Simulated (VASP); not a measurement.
Wanted: the native input for a VASP 6.6.1 run.

```
Task                   : single point
Functional             : PBE
Potentials or basis    : VASP PAW PBE potentials, release 64 (Tm_3, F), 4f in core
Cutoff                 : 600 eV
k mesh                 : 6 × 4 × 2
Occupations            : gaussian, width 0.1 eV
Spin                   : no spin polarisation
Dipole correction      : no
Further INCAR settings : ALGO = Normal; EDIFF = 1e-06; NBANDS = 44
```

The structure of Tm3F lies in POSCAR:

```
Tm3F
1.0
    3.4715498208      0.0000000000      0.0000000000
    0.0157416198      5.6484077656      0.0000000000
    0.0272378610      0.6471652784     11.6152047426
Tm F
6 2
Direct
    0.8726179337      0.5774904978      0.7672167203
    0.8691951637      0.3599871147      0.2722828900
    0.3732512157      0.0903860528      0.6926997358
    0.3695643412      0.8520970409      0.1946088936
    0.3763255570      0.5758261303      0.5143938859
    0.3737138299      0.3561510201      0.0207578742
    0.3835281302      0.9880365815      0.0224363713
    0.3818038287      0.2000255621      0.5156036288
```

The input as run:

INCAR

```
SYSTEM = Tm3F
PREC = Accurate
ENCUT = 600
EDIFF = 1E-6
ISMEAR = 0
SIGMA = 0.1
LREAL = .FALSE.
LASPH = .TRUE.
NELM = 200
ALGO = Normal
ISIF = 2
LWAVE = .FALSE.
LCHARG = .FALSE.
GGA = PE
NBANDS = 44
GGA_COMPAT = .FALSE.
LMAXMIX = 6
```

KPOINTS

```
Automatic mesh
0
G
  6 4 2
  0 0 0
```

Potentials or basis: VASP PAW PBE potentials, release 64 (Tm_3, F), 4f in core.

Launch:

```bash
$ cat potpaw_PBE.64/Tm_3/POTCAR potpaw_PBE.64/F/POTCAR > POTCAR
$ mpirun -np 1 vasp_std > vasp.out
```

Results of the run:

```yaml
Pressure: 0.9 GPa
Largest_force: 0.557 eV/Å
Band_gap_on_the_k_mesh: zero (bands 34 and 35 overlap by 0.31 eV)
```

Caveat: spin-orbit coupling is left out, which moves the levels of the heavy elements; the 4f electrons are frozen in the core, so they carry no moment and show no levels; the run has no spin polarisation.

Wall time 5.4 min on 1 thread of Intel(R) Xeon(R) 6975P-C (Granite Rapids), with other jobs on the host, peak memory 0.49 GiB.
